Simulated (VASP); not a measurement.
Fe2O (antifluorite type), 3 atoms in the cell. Symmetry: Fm-3m, No. 225, cubic system. Conventional cell: a = 4.799 Å, b = 4.799 Å, c = 4.799 Å, α = 90.00°, β = 90.00°, γ = 90.00°. Fe (site symmetry -43m) has 4 O at 2.08 Å and 6 Fe at 2.40 Å within 2.8 Å. Within 2.8 Å of O (site symmetry m-3m) lie 8 Fe at 2.08 Å. 

```yaml
Program: VASP 6.6.1
Task: single point
Functional: PBE
Potentials_or_basis: VASP PAW PBE potentials, release 64 (Fe, O)
Cutoff: 520 eV
k_mesh: 38 × 38 × 38
Occupations: fermi-dirac, width 0.0612256 eV
Spin: no spin polarisation
Dipole_correction: no
Further_INCAR_settings: ALGO = Normal; EDIFF = 1e-06; NBANDS = 18
```

Potentials or basis: VASP PAW PBE potentials, release 64 (Fe, O).

Run with:

```console
$ cat potpaw_PBE.64/Fe/POTCAR potpaw_PBE.64/O/POTCAR > POTCAR
$ mpirun -np 1 vasp_std > vasp.out
```

Hardware: 1 thread of Intel Xeon 8259CL, with other jobs on the host.

Question: How long does it take, and how much memory?

Answer: Wall time 22 min on 1 thread of Intel Xeon 8259CL (shared host), peak memory 0.73 GiB. Counts: scf iterations 13, k points 1440.
